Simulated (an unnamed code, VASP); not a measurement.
# AgCl in VASP and in the unnamed code

```
Ag Cl
1.0
    -2.14137    2.14137    3.03158
     2.14137   -2.14137    3.03158
     2.14137    2.14137   -3.03158
Ag Cl
1 1
Direct
  0.25000 0.75000 0.50000
  0.00000 0.00000 0.00000
```

Alike in both runs: functional PBE; k mesh 10 × 10 × 10; occupations gaussian, width 0.02 eV; no spin polarisation.

The unnamed code relaxed the structure, and its values are those at the end. VASP's run is a single point on that final structure, the one shown.

|  | VASP | unnamed code |
| --- | --- | --- |
| version | VASP 6.6.1 | unnamed code |
| potentials or method | VASP PAW PBE potentials, release 64 (Ag, Cl), cutoff 520 eV | scalar-relativistic, plane waves, PAW |
| valence electrons in the cell | 18 | 26 |

```csv
,VASP,unnamed code,unnamed code less VASP
gap on the k mesh at the Fermi level (eV),1.29,1.29,+0.001
least direct gap on the mesh (eV),1.29,1.29,+0.001
pressure (GPa),-0.1,0.0,+0.10
```

VASP's potentials hold 18 valence electrons a cell and the unnamed code's 26, so a difference there can come from the potentials and not from the codes.
